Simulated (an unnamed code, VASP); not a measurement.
# One calculation of Co, two programs

Contents of INCAR:

```
PREC = Accurate
ENCUT = 520
EDIFF = 1E-6
ISMEAR = -1
SIGMA = 0.05
LREAL = F
LASPH = T
NELM = 150
ALGO = Normal
ISIF = 2
LWAVE = F
LCHARG = F
ISPIN = 2
MAGMOM = -1.736 -1.736
LORBIT = 11
LMAXMIX = 4
GGA = B5
ALDAX = 1.0
AGGAX = 1.0
AGGAC = 1.0
ALDAC = 0.0
NBANDS = 20
```

KPOINTS

```
Automatic mesh
0
Gamma
  12 12 12
```

POSCAR

```
Co
1.0
    0.0000000000      2.6774365175      2.6774365175
    2.6774365175      0.0000000000      2.6774365175
    2.6774365175      2.6774365175      0.0000000000
Co
2
Direct
    0.1250000000      0.1250000000      0.1250000000
    0.8750000000      0.8750000000      0.8750000000
```

Input for the unnamed code:

```yaml
crystal:
  lattice:
    - [0.0, 2.6774365175, 2.6774365175]
    - [2.6774365175, 0.0, 2.6774365175]
    - [2.6774365175, 2.6774365175, 0.0]
  atoms:
    - { symbol: Co, position: [0.125, 0.125, 0.125], spin: -1.736 }
    - { symbol: Co, position: [0.875, 0.875, 0.875], spin: -1.736 }
hamiltonian:
  xc: blyp
  pseudopotentials:
    kind: paw
    paw:
      Co: "pseudopotentials/Co.paw"
basis:
  ecutwfc: 420
  fft_grid_basis: typed
kpoints:
  mp_grid: { grid: [12, 12, 12], shift: [0, 0, 0] }
magnetization:
  spin_polarized: true
scf:
  occupations: { method: fermi_dirac, width: 0.05 }
  lower_state_search: "off"
output:
  stress: true
```

Alike in both runs: task single point; functional BLYP; k mesh 12 × 12 × 12; occupations fermi-dirac, width 0.05 eV; collinear spin.

|  | VASP | unnamed code |
| --- | --- | --- |
| version | VASP 6.6.1 | unnamed code |
| potentials or method | VASP PAW PBE potentials, release 64 (Co) | plane waves (420 eV) with PAW, scalar-relativistic |
| plane-wave cutoff (eV) | 520 | 420 |
| valence electrons in the cell | 18 | 34 |

VASP gave:

```
pressure (GPa)                                                : -7.8
net moment per atom (μB)                                      : 1.76
size of the moment on the site where the two differ most (μB) : 1.77
```

Estimate the unnamed code's values.

pressure (GPa): -7.7; net moment per atom (μB): 1.77; size of the moment on the site where the two differ most (μB): 1.81.

VASP's potentials were made for PBE, not for BLYP. Site moments also hang on the region over which each program counts them. VASP's potentials hold 18 valence electrons a cell and the unnamed code's 34, so a difference there can come from the potentials and not from the codes.
